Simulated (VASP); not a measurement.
# InSe (R3m) in VASP: further runs

Runs on InSe. Level: PBEsol. Tasks: single point.

Program: VASP 6.6.1. These are calculated values, not measurements. Logs are shortened: lines on timing, memory, paths and dates and some standing lists are left out, and cuts for length are marked.

## (1) The cell of the first run

Symmetry: R3m, No. 160, trigonal system. The conventional cell has a = 3.946 Å, b = 3.946 Å, c = 24.978 Å, α = 90.00°, β = 90.00°, γ = 120.00°. In (site symmetry 3m) has 3 Se at 2.60 Å and 1 In at 2.78 Å within 3.4 Å. In (site symmetry 3m) has 3 Se at 2.60 Å and 1 In at 2.78 Å within 3.4 Å. Within 3.4 Å of Se (site symmetry 3m) lie 3 In at 2.60 Å. Se (site symmetry 3m) has 3 In at 2.60 Å within 3.4 Å.

## (2) Single point, PBEsol

File INCAR:

```
SYSTEM = InSe
ALGO     = Normal         ! electronic algorithm
EDIFF    = 1E-7           ! SCF threshold, eV
ENCUT    = 520            ! plane-wave cutoff, eV
GGA      = PS             ! functional
ISIF     = 2              ! what is computed and relaxed
ISMEAR   = 0              ! smearing method
LASPH    = .True.         ! aspherical terms in the spheres
LCHARG   = .True.         ! write CHGCAR
LELF     = .True.         ! ELF
LREAL    = .False.        ! projectors in reciprocal space
LVHAR    = .True.       
LWAVE    = .False.        ! write WAVECAR
NBANDS   = 27             ! bands
NELM     = 100            ! most SCF steps
PREC     = Accurate       ! precision mode
SIGMA    = 0.01           ! smearing width, eV
```

File KPOINTS:

```
k-points
0
Gamma
  6 6 6
  0 0 0
```

File POSCAR:

```
InSe
1.0
    1.9729696595      1.1390950194      8.3259319629
   -1.9729696595      1.1390950194      8.3259319629
    0.0000000000     -2.2781890523      8.3259319629
In Se
2 2
Direct
    0.0000000000      0.0000000000      0.0000000000
    0.1114000000      0.1114000000      0.1114000000
    0.6165000000      0.6165000000      0.6165000000
    0.8281000000      0.8281000000      0.8281000000
```

Potentials or basis: VASP PAW PBE potentials, release 64 (In_d, Se).

On the command line:

```sh
> cat potpaw_PBE.64/In_d/POTCAR potpaw_PBE.64/Se/POTCAR > POTCAR
> mpirun -np 1 vasp_std > vasp.out
```

OUTCAR:

```text
SYSTEM = InSe
   EDIFF = 1E-7
   ENCUT = 520
   GGA = PS
   ISIF = 2
   ISMEAR = 0
   LASPH = .True.
   LREAL = .False.
   NELM = 100
   PREC = Accurate

 ion  position               nearest neighbor table
   1  0.000  0.000  0.000-   3 2.60   3 2.60   3 2.60   2 2.78
   2  0.111  0.111  0.111-   4 2.60   4 2.60   4 2.60   1 2.78
   3  0.617  0.617  0.617-   1 2.60   1 2.60   1 2.60
   4  0.828  0.828  0.828-   2 2.60   2 2.60   2 2.60

  LATTYP: Found a trigonal (rhomboedric) cell.
 ALAT       =     8.6319922261
 COS(alpha) =     0.8955162373

  Lattice vectors:

 A1 = (   1.9729696595,   1.1390950194,   8.3259319629)
 A2 = (  -1.9729696595,   1.1390950194,   8.3259319629)
 A3 = (   0.0000000000,  -2.2781890523,   8.3259319629)

Analysis of symmetry for initial positions (statically):
=====================================================================
 Subroutine PRICEL returns:
 Original cell was already a primitive cell.

 Routine SETGRP: Setting up the symmetry group for a
 trigonal (rhombohedral) supercell.

 Subroutine GETGRP returns: Found  6 space group operations
 (whereof  6 operations were pure point group operations)
 out of a pool of 12 trial point group operations.

The static configuration has the point symmetry C_3v.

Analysis of symmetry for dynamics (positions and initial velocities):
=====================================================================
 Subroutine PRICEL returns:
 Original cell was already a primitive cell.

 Routine SETGRP: Setting up the symmetry group for a
 trigonal (rhombohedral) supercell.

 Subroutine GETGRP returns: Found  6 space group operations
 (whereof  6 operations were pure point group operations)
 out of a pool of 12 trial point group operations.

The dynamic configuration has the point symmetry C_3v.

 Subroutine INISYM returns: Found  6 space group operations
 (whereof  6 operations are pure point group operations),
 and found     1 'primitive' translations

----------------------------------------------------------------------------------------

                                     Primitive cell

  volume of cell :     112.2702

  direct lattice vectors                    reciprocal lattice vectors
     1.972969659  1.139095019  8.325931963     0.253425083  0.146315024  0.040035552
    -1.972969659  1.139095019  8.325931963    -0.253425083  0.146315024  0.040035552
     0.000000000 -2.278189052  8.325931963     0.000000000 -0.292630047  0.040035570

  length of vectors
     8.631992226  8.631992226  8.631992146     0.295356064  0.295356064  0.295356042

  position of ions in fractional coordinates (direct lattice)
     0.000000000  0.000000000  0.000000000
     0.111400000  0.111400000  0.111400000
     0.616500000  0.616500000  0.616500000
     0.828100000  0.828100000  0.828100000

  ion indices of the primitive-cell ions
   primitive index   ion index
                 1           1
                 2           2
                 3           3
                 4           4

----------------------------------------------------------------------------------------

 KPOINTS: k-points

Automatic generation of k-mesh.
 Grid dimensions read from file:
 generate k-points for:    6    6    6

 Generating k-lattice:

  Cartesian coordinates                     Fractional coordinates (reciprocal lattice)
     0.042237514  0.024385837  0.006672592     0.166666667 -0.000000000 -0.000000000
    -0.042237514  0.024385837  0.006672592    -0.000000000  0.166666667 -0.000000000
     0.000000000 -0.048771675  0.006672595     0.000000000  0.000000000  0.166666667

  Length of vectors
     0.049226011  0.049226011  0.049226007

  Shift w.r.t. Gamma in fractional coordinates (k-lattice)
     0.000000000  0.000000000  0.000000000

 Subroutine IBZKPT returns following result:
 ===========================================

 Found     32 irreducible k-points:

 Following reciprocal coordinates:
            Coordinates               Weight
  0.000000  0.000000  0.000000      1.000000
  0.166667  0.000000  0.000000      6.000000
  0.333333 -0.000000 -0.000000      6.000000
  0.500000  0.000000 -0.000000      3.000000
  0.166667  0.166667  0.000000      6.000000
  0.333333  0.166667 -0.000000     12.000000
[... 16 lines left out ...]
  0.500000  0.500000  0.166667      6.000000
 -0.333333  0.500000  0.166667     12.000000
 [... further k-points ...]
   k-points           NKPTS =     32   k-points in BZ     NKDIM =     32   number of bands    NBANDS=     27
   number of dos      NEDOS =    301   number of ions     NIONS =      4
   total plane-waves  NPLWV = 262144
   dimension x,y,z NGX =    64 NGY =   64 NGZ =   64
   dimension x,y,z NGXF=   128 NGYF=  128 NGZF=  128
   ions per type =               2   2
   NGX,Y,Z   is equivalent  to a cutoff of  12.33, 12.33, 12.33 a.u.
   NGXF,Y,Z  is equivalent  to a cutoff of  24.65, 24.65, 24.65 a.u.
 SYSTEM =  InSe
   PREC   = accura    normal or accurate (medium, high low for compatibility)
   ISTART =      0    job   : 0-new  1-cont  2-samecut
   ICHARG =      2    charge: 1-file 2-atom 10-const
   ISPIN  =      1    spin polarized calculation?
   LNONCOLLINEAR =      F non collinear calculations
   LSORBIT =      F    spin-orbit coupling
   LASPH  =      T    aspherical Exc in radial PAW
   ENCUT  =  520.0 eV  38.22 Ry    6.18 a.u.  16.05 16.05 16.05*2*pi/ulx,y,z
   NELM   =    100;   NELMIN=  2; NELMDL= -5     # of ELM steps
   EDIFF  = 0.1E-06   stopping-criterion for ELM
   LREAL  =      F    real-space projection
   EDIFFG = 0.1E-05   stopping-criterion for IOM
   NSW    =      0    number of steps for IOM
   IBRION =     -1    ionic relax: 0-MD 1-quasi-New 2-CG
   NFREE  =      0    steps in history (QN), initial steepest desc. (CG)
   ISIF   =      2    stress and relaxation
   ISYM   =      2    0-nonsym 1-usesym 2-fastsym
   POTIM  = 0.5000    time-step for ionic-motion
   TEBEG  =    0.0;   TEEND  =   0.0 temperature during run
   PSTRESS=    0.0 pullay stress
   NELECT =      38.0000    total number of electrons
   NUPDOWN=      -1.0000    fix difference up-down
   EMIN   =  10.00;   EMAX   =-10.00  energy-range for DOS
   EFERMI =   0.00;   METHOD = LEGACY
   ISMEAR =     0;   SIGMA  =   0.01  broadening in eV -4-tet -1-fermi 0-gaus
   EFERMI_NEDOS =   21; number of points for ismear=-14 and -15
   IALGO  =     38    algorithm
   IMIX   =      4    mixing-type and parameters
     AMIX     =   0.40;   BMIX     =  1.00
     AMIX_MAG =   1.60;   BMIX_MAG =  1.00
  volume/ion in A,a.u.               =      28.07       189.41
  Fermi-wavevector in a.u.,A,eV,Ry     =   1.140901  2.155990 17.710089  1.301655
  Thomas-Fermi vector in A             =   2.277602
   LORBIT       =      0    0 simple, 1 ext, 2 COOP (PROOUT), +10 PAW based schemes
   GGA     = PS    functional components
   LHFCALC =     F    Hartree Fock is set to
   AEXX    =    0.0000 exact exchange contribution
   IVDW    =     0    specifies the selected vdW correction
   LEPSILON=     F    determine dielectric tensor
   LRPA    =     F    only Hartree local field effects (RPA)
 non-spin polarized calculation
 Gauss-broadening in eV      SIGMA  =   0.01
  energy-cutoff  :      520.00
  volume of cell :      112.27
 maximum number of plane-waves:      3064
   NGX = 33   NGY = 33   NGZ = 33

 number of electron      37.9999999 magnetization

 Free energy of the ion-electron system (eV)
  ---------------------------------------------------
  ext. energy  EPLUGINS =         0.00000000
  ---------------------------------------------------
  free energy    TOTEN  =       -15.54452795 eV

  energy without entropy =      -15.54452795  energy(sigma->0) =      -15.54452795

 E-fermi :   4.5172     XC(G=0):  -9.2805

 val. band max:        4.3999419396   @ k =   0.5000   0.5000   0.5000
 cond. band min:       4.8382144756   @ k =   0.5000   0.5000   0.5000
 fundamental gap:      0.4382725360
 Fermi energy:         4.5171971067

 k-point     1 :       0.0000    0.0000    0.0000
  band No.  band energies     occupation
      1     -10.4360      2.00000
      2     -10.2407      2.00000
      3     -10.2407      2.00000
      4     -10.1586      2.00000
      5     -10.1586      2.00000
      6     -10.1297      2.00000
[... 19 lines left out ...]
     26       9.8740      0.00000
     27      11.9626      0.00000

 k-point     2 :       0.1667    0.0000    0.0000
  band No.  band energies     occupation
      1     -10.4683      2.00000
      2     -10.3373      2.00000
      3     -10.3071      2.00000
      4     -10.2341      2.00000
      5     -10.1386      2.00000
      6     -10.1363      2.00000
[... 19 lines left out ...]
     26      10.4878      0.00000
     27      11.1247      0.00000

 k-point     3 :       0.3333   -0.0000   -0.0000
  band No.  band energies     occupation
      1     -10.5964      2.00000
      2     -10.4807      2.00000
      3     -10.3554      2.00000
      4     -10.2303      2.00000
      5     -10.1562      2.00000
      6     -10.0925      2.00000
[... 19 lines left out ...]
     26      11.0121      0.00000
     27      11.6776      0.00000

 k-point     4 :       0.5000    0.0000   -0.0000
  band No.  band energies     occupation
      1     -10.6540      2.00000
      2     -10.5457      2.00000
      3     -10.3497      2.00000
      4     -10.2313      2.00000
      5     -10.1647      2.00000
      6     -10.0716      2.00000
[... 19 lines left out ...]
     26      10.8272      0.00000
     27      11.3809      0.00000

 k-point     5 :       0.1667    0.1667    0.0000
  band No.  band energies     occupation
      1     -10.4674      2.00000
      2     -10.3370      2.00000
      3     -10.3085      2.00000
      4     -10.2342      2.00000
      5     -10.1386      2.00000
      6     -10.1362      2.00000
[... 19 lines left out ...]
     26      10.4368      0.00000
     27      11.1859      0.00000

 k-point     6 :       0.3333    0.1667   -0.0000
  band No.  band energies     occupation
      1     -10.5567      2.00000
      2     -10.4441      2.00000
      3     -10.3567      2.00000
      4     -10.2361      2.00000
      5     -10.1446      2.00000
      6     -10.1093      2.00000
[... 444 lines left out ...]
      1     -10.6333      2.00000
      2     -10.5453      2.00000
      3     -10.3489      2.00000
      4     -10.2452      2.00000
      5     -10.1486      2.00000
      6     -10.0846      2.00000
[... 19 lines left out ...]
     26      11.1646      0.00000
     27      12.0330      0.00000

 k-point    22 :      -0.1667    0.3333    0.1667
  band No.  band energies     occupation
      1     -10.6381      2.00000
      2     -10.5398      2.00000
      3     -10.3495      2.00000
      4     -10.2452      2.00000
      5     -10.1486      2.00000
      6     -10.0846      2.00000
[... 19 lines left out ...]
     26      11.5485      0.00000
     27      12.1443      0.00000

 k-point    23 :       0.5000    0.5000    0.1667
  band No.  band energies     occupation
      1     -10.5825      2.00000
      2     -10.4974      2.00000
      3     -10.3531      2.00000
      4     -10.2309      2.00000
      5     -10.1561      2.00000
      6     -10.0922      2.00000
[... 19 lines left out ...]
     26      11.4942      0.00000
     27      11.7476      0.00000

 k-point    24 :      -0.3333    0.5000    0.1667
  band No.  band energies     occupation
      1     -10.6303      2.00000
      2     -10.5486      2.00000
      3     -10.3486      2.00000
      4     -10.2454      2.00000
      5     -10.1486      2.00000
      6     -10.0845      2.00000
[... 19 lines left out ...]
     26      11.5709      0.00000
     27      11.9826      0.00000

 [... further k-points ...]

------------------------ aborting loop because EDIFF is reached ----------------------------------------

  FORCE on cell =-STRESS in cart. coord.  units (eV):
  Direction    XX          YY          ZZ          XY          YZ          ZX
  --------------------------------------------------------------------------------------
  -------------------------------------------------------------------------------------
  Total        2.1134507      2.1134511      1.1698121      0.0000000      0.0000000      0.0000000
  in kB       30.1604875     30.1604942     16.6940739      0.0000000      0.0000007      0.0000000
  external PRESSURE =      25.6716852 kB  Pullay stress =       0.0000000 kB

 VOLUME and BASIS-vectors are now :
 -----------------------------------------------------------------------------
  energy-cutoff  :      520.00
  volume of cell :      112.27
      direct lattice vectors                 reciprocal lattice vectors
     1.972969659  1.139095019  8.325931963     0.253425083  0.146315024  0.040035552
    -1.972969659  1.139095019  8.325931963    -0.253425083  0.146315024  0.040035552
     0.000000000 -2.278189052  8.325931963     0.000000000 -0.292630047  0.040035570

 POSITION                                       TOTAL-FORCE (eV/Angst)
 -----------------------------------------------------------------------------------
      0.00000      0.00000      0.00000         0.000000      0.000000      0.477670
      0.00000      0.00000      2.78253         0.000000     -0.000000     -0.494751
      0.00000      0.00000     15.39881         0.000000     -0.000000     -0.418932
      0.00000      0.00000     20.68411         0.000000      0.000000      0.436013
 -----------------------------------------------------------------------------------
    total drift:                               -0.000000     -0.000006      0.000154

  FREE ENERGIE OF THE ION-ELECTRON SYSTEM (eV)
  ---------------------------------------------------
  free  energy   TOTEN  =       -15.5445279544 eV

  energy  without entropy=      -15.5445279544  energy(sigma->0) =      -15.54452795
```

It took 10 min on 1 thread of Intel Xeon Platinum 8259CL at 2.50GHz (Skylake/Cascade Lake), shared host; peak memory 0.56 GiB.

Results:

| Item | Value |
| --- | --- |
| Free energy | -15.5445 eV |
| Pressure | 2.6 GPa |
| Largest force | 0.495 eV/Å |
| Band gap on the k mesh | 0.44 eV |

Forces on the atoms (eV/Å):
```
In   0.000  0.000  0.478
In   0.000  0.000 -0.495
Se   0.000  0.000 -0.419
Se   0.000  0.000  0.436
```

Stress tensor (GPa, compression positive):
```
3.02 0.00 0.00
0.00 3.02 0.00
0.00 0.00 1.67
```

Levels at points of the mesh, in eV from the valence-band top:
| k point | band 17 | band 18 | band 19 | band 20 | band 21 | band 22 |
| --- | --- | --- | --- | --- | --- | --- |
| (0.00, 0.00, 0.00) | -1.36 | -1.26 | -1.26 | 1.72 | 2.07 | 4.40 |
| (0.50, 0.00, 0.00) | -2.47 | -2.37 | -1.77 | 1.09 | 1.98 | 3.56 |
| (0.50, 0.50, 0.00) | -2.65 | -2.17 | -1.60 | 1.13 | 1.93 | 3.18 |
| (0.50, 0.50, 0.50) | -1.18 | -1.18 | 0.00 | 0.44 | 2.10 | 4.30 |

Caveat: the PAW data sets were made with another functional, which shifts forces and pressure a little; spin-orbit coupling is left out, which moves the levels of the heavy elements.

(Continued in part 2 of 2.)
